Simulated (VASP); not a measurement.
# Si3Ge (P1) in VASP: further runs

The runs below take Si3Ge through single point, with PBEsol.

Everything below comes from runs of VASP 6.6.1. Logs are shortened: lines on timing, memory, paths and dates and some standing lists are left out, and cuts for length are marked.

### 1 The cell of the first run

The typed cell holds 16 atoms: a = 7.776 Å, b = 7.776 Å, c = 5.484 Å, α = 90.00°, β = 90.00°, γ = 90.00°.

### 2 Single point, PBEsol

The input, INCAR:

```
PREC = Accurate ; ENCUT = 520
EDIFF = 1E-7 ; ISMEAR = -1
SIGMA = 0.069 ; LREAL = Auto
LASPH = True ; NELM = 100
ALGO = Normal ; ISIF = 2
LWAVE = False ; LCHARG = False
GGA = PS ; NBANDS = 66
```

The input, KPOINTS:

```
Automatic mesh
0
Gamma
  2 2 2
```

The input, POSCAR:

```
Si3Ge
1.0
    7.7761932354      0.0000000000      0.0000000000
    0.0000000000      7.7761932354      0.0000000000
    0.0000000000      0.0000000000      5.4836775972
Si Ge
12 4
Direct
    0.2570994495      0.0013615917      0.7505743959
    0.2432177214      0.2477447437     -0.0103975843
   -0.0150632831      0.2426192281      0.2288513462
    0.2377398483      0.5028852655      0.7645819663
    0.2577942625      0.7544566888     -0.0143649948
    0.0125929227      0.7392784395      0.2322363008
    0.7451754123     -0.0130187094      0.7732103000
    0.7394078087      0.2504872167     -0.0087151367
    0.5045507334      0.2697135908      0.2464081770
    0.7485642169      0.5004152909      0.7483167869
    0.7466901637      0.7304072607      0.0182611027
    0.4758896658      0.7513835913      0.2677577181
   -0.0018604219     -0.0032121115      0.5129245748
    0.0047547687      0.4963778398      0.4962118855
    0.5119344234      0.0046365875      0.4797393635
    0.5030907645      0.5108073938      0.5123924502
```

Potentials or basis: VASP PAW PBE potentials, release 64 (Si, Ge_d).

On the command line:

```sh
> cat potpaw_PBE.64/Si/POTCAR potpaw_PBE.64/Ge_d/POTCAR > POTCAR
> mpirun -np 1 vasp_std > vasp.out
```

OUTCAR:

```text
PREC = Accurate
   ENCUT = 520
   EDIFF = 1E-7
   ISMEAR = -1
   LREAL = Auto
   LASPH = True
   NELM = 100
   ISIF = 2
   GGA = PS

 ion  position               nearest neighbor table
   1  0.257  0.001  0.751-   5 2.31   2 2.32  13 2.40  15 2.48
   2  0.243  0.248  0.990-   1 2.32   4 2.34   3 2.40   9 2.48
   3  0.985  0.243  0.229-   8 2.31   2 2.40  14 2.46  13 2.47
   4  0.238  0.503  0.765-   5 2.31  14 2.33   2 2.34  16 2.48
   5  0.258  0.754  0.986-  12 2.30   4 2.31   1 2.31   6 2.34
   6  0.013  0.739  0.232-   5 2.34  11 2.38  14 2.38  13 2.53
[... 8 lines left out ...]
  15  0.512  0.005  0.480-  12 2.30   9 2.43   7 2.43   1 2.48
  16  0.503  0.511  0.512-  10 2.31  12 2.31   9 2.38   4 2.48

  LATTYP: Found a simple tetragonal cell.
 ALAT       =     7.7761932354
 C/A-ratio  =     0.7051879282

  Lattice vectors:

 A1 = (   7.7761932354,   0.0000000000,   0.0000000000)
 A2 = (   0.0000000000,   7.7761932354,   0.0000000000)
 A3 = (   0.0000000000,   0.0000000000,   5.4836775972)

Analysis of symmetry for initial positions (statically):
=====================================================================
 Subroutine PRICEL returns:
 Original cell was already a primitive cell.

 Routine SETGRP: Setting up the symmetry group for a
 simple tetragonal supercell.

 Subroutine GETGRP returns: Found  1 space group operations
 (whereof  1 operations were pure point group operations)
 out of a pool of 16 trial point group operations.

The static configuration has the point symmetry C_1 .

Analysis of symmetry for dynamics (positions and initial velocities):
=====================================================================
 Subroutine PRICEL returns:
 Original cell was already a primitive cell.

 Routine SETGRP: Setting up the symmetry group for a
 simple tetragonal supercell.

 Subroutine GETGRP returns: Found  1 space group operations
 (whereof  1 operations were pure point group operations)
 out of a pool of 16 trial point group operations.

The dynamic configuration has the point symmetry C_1 .

 Subroutine INISYM returns: Found  1 space group operations
 (whereof  1 operations are pure point group operations),
 and found     1 'primitive' translations

[... 105 lines left out ...]
   EDIFF  = 0.1E-06   stopping-criterion for ELM
   LREAL  =      T    real-space projection
   EDIFFG = 0.1E-05   stopping-criterion for IOM
   NSW    =      0    number of steps for IOM
   IBRION =     -1    ionic relax: 0-MD 1-quasi-New 2-CG
   NFREE  =      0    steps in history (QN), initial steepest desc. (CG)
   ISIF   =      2    stress and relaxation
   ISYM   =      2    0-nonsym 1-usesym 2-fastsym
   POTIM  = 0.5000    time-step for ionic-motion
   TEBEG  =    0.0;   TEEND  =   0.0 temperature during run
   PSTRESS=    0.0 pullay stress
   NELECT =     104.0000    total number of electrons
   NUPDOWN=      -1.0000    fix difference up-down
   EMIN   =  10.00;   EMAX   =-10.00  energy-range for DOS
   EFERMI =   0.00;   METHOD = LEGACY
   ISMEAR =    -1;   SIGMA  =   0.07  broadening in eV -4-tet -1-fermi 0-gaus
   EFERMI_NEDOS =   21; number of points for ismear=-14 and -15
   IALGO  =     38    algorithm
   IMIX   =      4    mixing-type and parameters
     AMIX     =   0.40;   BMIX     =  1.00
     AMIX_MAG =   1.60;   BMIX_MAG =  1.00
  volume/ion in A,a.u.               =      20.72       139.86
  Fermi-wavevector in a.u.,A,eV,Ry     =   1.112288  2.101920 16.832920  1.237185
  Thomas-Fermi vector in A             =   2.248861
   LORBIT       =      0    0 simple, 1 ext, 2 COOP (PROOUT), +10 PAW based schemes
   GGA     = PS    functional components
   LHFCALC =     F    Hartree Fock is set to
   AEXX    =    0.0000 exact exchange contribution
   IVDW    =     0    specifies the selected vdW correction
   LEPSILON=     F    determine dielectric tensor
   LRPA    =     F    only Hartree local field effects (RPA)
 non-spin polarized calculation
  energy-cutoff  :      520.00
  volume of cell :      331.59
 maximum number of plane-waves:      8952
 NGX is ok and might be reduce to    60
   NGX = 29   NGY = 29   NGZ = 21

 number of electron     103.9999965 magnetization

 Free energy of the ion-electron system (eV)
  ---------------------------------------------------
  ext. energy  EPLUGINS =         0.00000000
  ---------------------------------------------------
  free energy    TOTEN  =       -87.16016787 eV

  energy without entropy =      -87.13147990  energy(sigma->0) =      -87.14582389

 E-fermi :   5.6905     XC(G=0):  -9.7105

 val. band max:        5.5954891887   @ k =   0.0000   0.0000   0.0000
 cond. band min:       5.7654711505   @ k =   0.0000   0.0000   0.0000
 fundamental gap:      0.1699819618
 Fermi energy:         5.6904745094

 k-point     1 :       0.0000    0.0000    0.0000
  band No.  band energies     occupation
      1     -18.7731      2.00000
      2     -18.7614      2.00000
      3     -18.7531      2.00000
      4     -18.7378      2.00000
      5     -18.7268      2.00000
      6     -18.7056      2.00000
[... 525 lines left out ...]
     63       9.9726      0.00000
     64       9.9849      0.00000
 [bands above 64 left out]

------------------------ aborting loop because EDIFF is reached ----------------------------------------

  FORCE on cell =-STRESS in cart. coord.  units (eV):
  Direction    XX          YY          ZZ          XY          YZ          ZX
  --------------------------------------------------------------------------------------
  -------------------------------------------------------------------------------------
  Total       -0.7597786      1.8604433     -2.1853462      0.1522459      0.0389672      2.8259356
  in kB       -3.6710614      8.9891994    -10.5590494      0.7356146      0.1882797     13.6542184
  external PRESSURE =      -1.7469705 kB  Pullay stress =       0.0000000 kB

 VOLUME and BASIS-vectors are now :
 -----------------------------------------------------------------------------
  energy-cutoff  :      520.00
  volume of cell :      331.59
      direct lattice vectors                 reciprocal lattice vectors
     7.776193235  0.000000000  0.000000000     0.128597627  0.000000000  0.000000000
     0.000000000  7.776193235  0.000000000     0.000000000  0.128597627  0.000000000
     0.000000000  0.000000000  5.483677597     0.000000000  0.000000000  0.182359371

 POSITION                                       TOTAL-FORCE (eV/Angst)
 -----------------------------------------------------------------------------------
      1.99926      0.01059      4.11591         0.287083      0.312680     -0.717299
      1.89131      1.92651      5.42666         0.367065      0.223880      1.048842
      7.65906      1.88665      1.25495         0.807922      0.024419      0.830960
      1.84871      3.91053      4.19272         1.002482     -0.533868     -0.373139
      2.00466      5.86680      5.40490        -0.567268     -0.034144      0.296173
      0.09793      5.74877      1.27351        -0.719887      0.794663      0.632677
[... 8 lines left out ...]
      3.98090      0.03606      2.63074        -0.347890      0.773760      0.973269
      3.91213      3.97214      2.80980        -1.175619     -0.521542      0.297461
 -----------------------------------------------------------------------------------
    total drift:                               -0.005018      0.004894     -0.001316

  FREE ENERGIE OF THE ION-ELECTRON SYSTEM (eV)
  ---------------------------------------------------
  free  energy   TOTEN  =       -87.1601678702 eV

  energy  without entropy=      -87.1314799033  energy(sigma->0) =      -87.14582389
```

OSZICAR:

```text
N       E                     dE             d eps       ncg     rms          rms(c)
DAV:   1     0.103333477571E+04    0.10333E+04   -0.43277E+04  1358   0.258E+03
DAV:   2     0.121600773825E+03   -0.91173E+03   -0.86913E+03  1056   0.821E+02
DAV:   3    -0.727891840525E+02   -0.19439E+03   -0.18618E+03  1202   0.197E+02
DAV:   4    -0.883207007912E+02   -0.15532E+02   -0.15298E+02  1320   0.638E+01
DAV:   5    -0.888195200489E+02   -0.49882E+00   -0.49692E+00  1288   0.119E+01    0.130E+01
DAV:   6    -0.876684635428E+02    0.11511E+01   -0.76952E-01  1262   0.352E+00    0.762E+00
DAV:   7    -0.871530399544E+02    0.51542E+00   -0.11369E+00  1216   0.348E+00    0.538E-01
DAV:   8    -0.871584946489E+02   -0.54547E-02   -0.10631E-01  1310   0.205E+00    0.363E-01
DAV:   9    -0.871597347831E+02   -0.12401E-02   -0.57170E-03  1272   0.320E-01    0.194E-01
DAV:  10    -0.871600802554E+02   -0.34547E-03   -0.56909E-04  1340   0.103E-01    0.776E-02
DAV:  11    -0.871601656274E+02   -0.85372E-04   -0.12531E-04  1248   0.449E-02    0.124E-02
DAV:  12    -0.871601671171E+02   -0.14898E-05   -0.15271E-05  1318   0.194E-02    0.725E-03
DAV:  13    -0.871601676410E+02   -0.52383E-06   -0.27577E-06  1118   0.737E-03    0.320E-03
DAV:  14    -0.871601678540E+02   -0.21306E-06   -0.22793E-07  1014   0.263E-03    0.808E-04
DAV:  15    -0.871601678702E+02   -0.16169E-07   -0.61765E-08   738   0.136E-03
   1 F= -.87160168E+02 E0= -.87145824E+02  d E =-.286880E-01
```

stdout:

```text
POSCAR found type information on POSCAR SiGe
 POSCAR found :  2 types and      16 ions
 scaLAPACK will be used
 -----------------------------------------------------------------------------
|                                                                             |
|                                                                             |
|     You enforced a specific xc type in the INCAR file but a different       |
|     I HOPE YOU KNOW WHAT YOU ARE DOING!                                     |
|                                                                             |
 -----------------------------------------------------------------------------

 LDA part: xc-table for (Slater+PW92), standard interpolation
 POSCAR, INCAR and KPOINTS ok, starting setup
 FFT: planning ... GRIDC
 FFT: planning ... GRID_SOFT
 FFT: planning ... GRID
 WAVECAR not read
 entering main loop
```

Run time: 2.2 min. Hardware: 1 thread of AMD EPYC 9R45 (Zen 5), shared host; peak memory 0.39 GiB.

Results:

| Property | Result |
| --- | --- |
| Free energy | -87.1602 eV |
| Pressure | -0.2 GPa |
| Largest force | 1.955 eV/Å |
| Band gap on the k mesh | 0.17 eV |

Forces on the atoms (eV/Å):
```
Si   0.287  0.313 -0.717
Si   0.367  0.224  1.049
Si   0.808  0.024  0.831
Si   1.002 -0.534 -0.373
Si  -0.567 -0.034  0.296
Si  -0.720  0.795  0.633
Si   0.038 -0.124 -0.241
Si   0.181 -0.159 -0.412
Si  -1.083 -0.628 -0.307
Si   0.727 -0.189  0.233
Si  -0.409  0.778  0.258
Si   1.530 -0.124 -1.211
Ge  -0.094 -0.313 -0.703
Ge  -0.545 -0.280 -0.606
Ge  -0.348  0.774  0.973
Ge  -1.176 -0.522  0.297
```

Levels at points of the mesh, in eV from the valence-band top:
| k point | band 49 | band 50 | band 51 | band 52 | band 53 | band 54 | band 55 | band 56 |
| --- | --- | --- | --- | --- | --- | --- | --- | --- |
| (0.00, 0.00, 0.00) | -1.21 | -0.22 | -0.12 | 0.00 | 0.17 | 0.33 | 0.48 | 0.59 |
| (0.50, 0.00, 0.00) | -1.78 | -1.65 | -0.70 | -0.17 | 0.77 | 1.03 | 1.46 | 1.62 |
| (0.00, 0.50, 0.00) | -1.73 | -1.70 | -0.35 | -0.21 | 0.82 | 1.07 | 1.54 | 1.69 |
| (0.50, 0.50, 0.00) | -1.90 | -1.89 | -1.79 | -1.69 | 0.74 | 0.87 | 0.94 | 1.03 |
| (0.00, 0.00, 0.50) | -1.19 | -1.08 | -1.03 | -0.96 | 0.63 | 0.73 | 0.78 | 1.07 |
| (0.50, 0.00, 0.50) | -1.85 | -1.80 | -1.71 | -1.19 | 1.58 | 1.79 | 1.80 | 2.14 |
| (0.00, 0.50, 0.50) | -1.75 | -1.68 | -1.59 | -1.36 | 1.69 | 1.81 | 1.95 | 2.07 |
| (0.50, 0.50, 0.50) | -1.41 | -1.37 | -1.11 | -1.09 | 1.84 | 1.97 | 2.07 | 2.12 |

Caveat: the k points lie up to 0.57 Å⁻¹ apart; the atoms stand as in a frame of molecular dynamics; the PAW data sets were made with another functional, which shifts forces and pressure a little. A k mesh can miss the band edges.

(Part 1 of 2 ends here.)
